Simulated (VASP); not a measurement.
# Na3Cr (I4/mmm) in VASP: single point with PBEsol

Aim: the single point of Na3Cr with PBEsol.

All numbers are computed with VASP 6.6.1; they aren't measurements. Logs are shortened: lines on timing, memory, paths and dates and some standing lists are left out, and cuts for length are marked.

## 1. The cell of the first run

Symmetry: I4/mmm, No. 139, tetragonal system. Conventional cell: a = 5.099 Å, b = 5.099 Å, c = 8.999 Å, α = 90.00°, β = 90.00°, γ = 90.00°. Within 4.5 Å of Na (site symmetry -4m2) lie 10 Na at 3.40 to 4.50 Å and 4 Cr at 3.40 Å. Within 4.5 Å of Na (site symmetry 4/mmm) lie 8 Na at 3.40 Å and 6 Cr at 3.61 to 4.50 Å. Within 4.5 Å of Cr (site symmetry 4/mmm) lie 14 Na at 3.40 to 4.50 Å.

## 2. Single point, PBEsol, collinear spin, ferromagnetic start (Cu replaced by Cr, lengths x 1.007, strained)

INCAR reads:

```
ALGO = Normal
EDIFF = 1E-6
ENCUT = 500
GGA = PS
GGA_COMPAT = False
ISIF = 2
ISMEAR = 0
ISPIN = 2
LASPH = True
LCHARG = False
LMAXMIX = 4
LORBIT = 11
LREAL = False
LWAVE = False
MAGMOM = 0 0 0 3
NBANDS = 28
NELM = 200
PREC = Accurate
SIGMA = 0.1
```

KPOINTS reads:

```
k-points
0
Gamma
  6 6 6
```

POSCAR reads:

```
Na3Cr
1.0
   -2.5496868031      2.5496868031      4.4995949699
    2.5496868031     -2.5496868031      4.4995949699
    2.5496868031      2.5496868031     -4.4995949699
Na Cr
3 1
Direct
    0.7500000000      0.2500000000      0.5000000000
    0.2500000000      0.7500000000      0.5000000000
    0.5000000000      0.5000000000      0.0000000000
    0.0000000000      0.0000000000      0.0000000000
```

Potentials or basis: VASP PAW PBE potentials, release 64 (Na_pv, Cr_pv).

Command:

```bash
$ cat potpaw_PBE.64/Na_pv/POTCAR potpaw_PBE.64/Cr_pv/POTCAR > POTCAR
$ mpirun -np 1 vasp_std > vasp.out
```

OUTCAR:

```text
EDIFF = 1E-6
   ENCUT = 500
   GGA = PS
   ISIF = 2
   ISMEAR = 0
   ISPIN = 2
   LASPH = True
   LORBIT = 11
   LREAL = False
   NELM = 200
   PREC = Accurate

 ion  position               nearest neighbor table
   1  0.750  0.250  0.500-
   2  0.250  0.750  0.500-
   3  0.500  0.500  0.000-
   4  0.000  0.000  0.000-

  LATTYP: Found a body centered tetragonal cell.
 ALAT       =     5.0993736062
 C/A-ratio  =     1.7647637994

  Lattice vectors:

 A1 = (  -2.5496868031,   2.5496868031,   4.4995949699)
 A2 = (   2.5496868031,  -2.5496868031,   4.4995949699)
 A3 = (   2.5496868031,   2.5496868031,  -4.4995949699)

Analysis of symmetry for initial positions (statically):
=====================================================================
 Subroutine PRICEL returns:
 Original cell was already a primitive cell.

 Routine SETGRP: Setting up the symmetry group for a
 body centered tetragonal supercell.

 Subroutine GETGRP returns: Found 16 space group operations
 (whereof 16 operations were pure point group operations)
 out of a pool of 16 trial point group operations.

The static configuration has the point symmetry D_4h.

Analysis of symmetry for dynamics (positions and initial velocities):
=====================================================================
 Subroutine PRICEL returns:
 Original cell was already a primitive cell.

 Routine SETGRP: Setting up the symmetry group for a
 body centered tetragonal supercell.

 Subroutine GETGRP returns: Found 16 space group operations
 (whereof 16 operations were pure point group operations)
 out of a pool of 16 trial point group operations.

The dynamic configuration has the point symmetry D_4h.

Analysis of structural, dynamic, and magnetic symmetry:
=====================================================================
 Subroutine PRICEL returns:
 Original cell was already a primitive cell.

 Routine SETGRP: Setting up the symmetry group for a
 body centered tetragonal supercell.

 Subroutine GETGRP returns: Found 16 space group operations
 (whereof 16 operations were pure point group operations)
 out of a pool of 16 trial point group operations.
[... 124 lines left out ...]
     AMIX     =   0.40;   BMIX     =  1.00
     AMIX_MAG =   1.60;   BMIX_MAG =  1.00
  volume/ion in A,a.u.               =      29.25       197.40
  Fermi-wavevector in a.u.,A,eV,Ry     =   1.073603  2.028816 15.682398  1.152624
  Thomas-Fermi vector in A             =   2.209407
   LORBIT       =     11    0 simple, 1 ext, 2 COOP (PROOUT), +10 PAW based schemes
   GGA     = PS    functional components
   LHFCALC =     F    Hartree Fock is set to
   AEXX    =    0.0000 exact exchange contribution
   IVDW    =     0    specifies the selected vdW correction
   LEPSILON=     F    determine dielectric tensor
   LRPA    =     F    only Hartree local field effects (RPA)
 spin polarized calculation
 Gauss-broadening in eV      SIGMA  =   0.10
  energy-cutoff  :      500.00
  volume of cell :      117.01
 maximum number of plane-waves:      2997
   NGX = 21   NGY = 21   NGZ = 21

 number of electron      33.0000001 magnetization       5.1243389

 Free energy of the ion-electron system (eV)
  ---------------------------------------------------
  ext. energy  EPLUGINS =         0.00000000
  ---------------------------------------------------
  free energy    TOTEN  =       -11.81429941 eV

  energy without entropy =      -11.80960446  energy(sigma->0) =      -11.81195194

 E-fermi :   1.3477     XC(G=0):  -7.5858

 val. band max:        1.3036004192   @ k =  -0.3333   0.3333   0.1667
 cond. band min:       1.3726545963   @ k =   0.3333   0.3333   0.1667
 fundamental gap:      0.0690541771
 Fermi energy:         1.3477154662

 spin component 1

 k-point     1 :       0.0000    0.0000    0.0000
  band No.  band energies     occupation
      1     -42.3346      1.00000
      2     -42.3321      1.00000
      3     -42.3321      1.00000
      4     -23.1888      1.00000
      5     -23.1631      1.00000
      6     -23.1631      1.00000
[... 733 lines left out ...]
     27       7.7602      0.00000
     28       7.8365      0.00000

 [... further k-points ...]

 spin component 2

 k-point     1 :       0.0000    0.0000    0.0000
  band No.  band energies     occupation
      1     -38.2802      1.00000
      2     -38.2713      1.00000
      3     -38.2713      1.00000
      4     -23.1937      1.00000
      5     -23.1622      1.00000
      6     -23.1622      1.00000
[... 733 lines left out ...]
     27       8.4277      0.00000
     28       8.8212      0.00000

 [... further k-points ...]

------------------------ aborting loop because EDIFF is reached ----------------------------------------

  FORCE on cell =-STRESS in cart. coord.  units (eV):
  Direction    XX          YY          ZZ          XY          YZ          ZX
  --------------------------------------------------------------------------------------
  -------------------------------------------------------------------------------------
  Total       -0.2610467     -0.2610467     -0.0124941      0.0000000      0.0000000      0.0000000
  in kB       -3.5745532     -3.5745532     -0.1710834      0.0000000      0.0000000      0.0000000
  external PRESSURE =      -2.4400632 kB  Pullay stress =       0.0000000 kB

 VOLUME and BASIS-vectors are now :
 -----------------------------------------------------------------------------
  energy-cutoff  :      500.00
  volume of cell :      117.01
      direct lattice vectors                 reciprocal lattice vectors
    -2.549686803  2.549686803  4.499594970     0.000000000  0.196102517  0.111121113
     2.549686803 -2.549686803  4.499594970     0.196102517  0.000000000  0.111121113
     2.549686803  2.549686803 -4.499594970     0.196102517  0.196102517  0.000000000

 POSITION                                       TOTAL-FORCE (eV/Angst)
 -----------------------------------------------------------------------------------
      0.00000      2.54969      2.24980         0.000000     -0.000000     -0.000000
      2.54969      0.00000      2.24980        -0.000000      0.000000     -0.000000
      0.00000      0.00000      4.49959        -0.000000      0.000000      0.000000
      0.00000      0.00000      0.00000        -0.000000      0.000000      0.000000
 -----------------------------------------------------------------------------------
    total drift:                               -0.000000     -0.000000      0.000000

  FREE ENERGIE OF THE ION-ELECTRON SYSTEM (eV)
  ---------------------------------------------------
  free  energy   TOTEN  =       -11.8142994122 eV

  energy  without entropy=      -11.8096044609  energy(sigma->0) =      -11.81195194

 total charge

# of ion       s       p       d       tot
------------------------------------------
    1        0.102   5.976   0.000   6.078
    2        0.102   5.976   0.000   6.078
    3        0.099   5.973   0.000   6.073
    4        0.285   6.050   4.134  10.469
--------------------------------------------------
tot          0.589  23.975   4.134  28.698

 magnetization (x)

# of ion       s       p       d       tot
------------------------------------------
    1       -0.001   0.005   0.000   0.003
    2       -0.001   0.005   0.000   0.003
    3       -0.007   0.003   0.000  -0.004
    4        0.088   0.029   4.081   4.198
--------------------------------------------------
tot          0.077   0.042   4.081   4.201
```

OSZICAR:

```text
N       E                     dE             d eps       ncg     rms          rms(c)
DAV:   1     0.323931135660E+03    0.32393E+03   -0.17223E+04  3372   0.120E+03
DAV:   2     0.669469890023E+01   -0.31724E+03   -0.30794E+03  3384   0.377E+02
DAV:   3    -0.111166143947E+02   -0.17811E+02   -0.17615E+02  3776   0.108E+02
DAV:   4    -0.114718541778E+02   -0.35524E+00   -0.35455E+00  3960   0.155E+01
DAV:   5    -0.114873699988E+02   -0.15516E-01   -0.15496E-01  5228   0.288E+00    0.684E+00
DAV:   6    -0.127589817401E+02   -0.12716E+01   -0.78514E+00  3692   0.148E+01    0.113E+01
DAV:   7    -0.118542361164E+02    0.90475E+00   -0.19951E+00  3736   0.888E+00    0.345E+00
DAV:   8    -0.118172535650E+02    0.36983E-01   -0.20009E-01  3836   0.238E+00    0.116E+00
DAV:   9    -0.118153584200E+02    0.18951E-02   -0.82465E-02  3816   0.125E+00    0.314E-01
DAV:  10    -0.118133611425E+02    0.19973E-02   -0.12706E-02  3760   0.457E-01    0.259E-01
DAV:  11    -0.118140305526E+02   -0.66941E-03   -0.24498E-03  3980   0.202E-01    0.205E-01
DAV:  12    -0.118142670304E+02   -0.23648E-03   -0.59404E-04  4048   0.125E-01    0.669E-02
DAV:  13    -0.118142972154E+02   -0.30185E-04   -0.40681E-05  3916   0.337E-02    0.332E-02
DAV:  14    -0.118142998638E+02   -0.26483E-05   -0.58815E-06  3564   0.150E-02    0.114E-02
DAV:  15    -0.118142994122E+02    0.45163E-06   -0.23201E-06  3448   0.839E-03
   1 F= -.11814299E+02 E0= -.11811952E+02  d E =-.469495E-02  mag=     5.1240
```

stdout:

```text
POSCAR found type information on POSCAR NaCr
 POSCAR found :  2 types and       4 ions
 scaLAPACK will be used
 -----------------------------------------------------------------------------
|                                                                             |
|                                                                             |
|     You enforced a specific xc type in the INCAR file but a different       |
|     I HOPE YOU KNOW WHAT YOU ARE DOING!                                     |
|                                                                             |
 -----------------------------------------------------------------------------

 LDA part: xc-table for (Slater+PW92), standard interpolation
 POSCAR, INCAR and KPOINTS ok, starting setup
 FFT: planning ... GRIDC
 FFT: planning ... GRID_SOFT
 FFT: planning ... GRID
 WAVECAR not read
 entering main loop
```

It took 3.2 min on 1 thread of Intel Xeon 8481C, shared host; peak memory 0.39 GiB.

Results:

```yaml
Free_energy: -11.8143 eV
Pressure: -0.2 GPa
Net_moment: 5.12 μB per cell
Site_moments: Na +0.00, -0.00 (each value once); Cr +4.20 μB
Valence_electrons_inside_the_program's_atomic_spheres: Na 6.08, 6.07 (each value once); Cr 10.47
```

Caveat: the cell differs from its parent crystal (Cu replaced by Cr, lengths x 1.007, strained); the PAW data sets were made with another functional, which shifts forces and pressure a little.
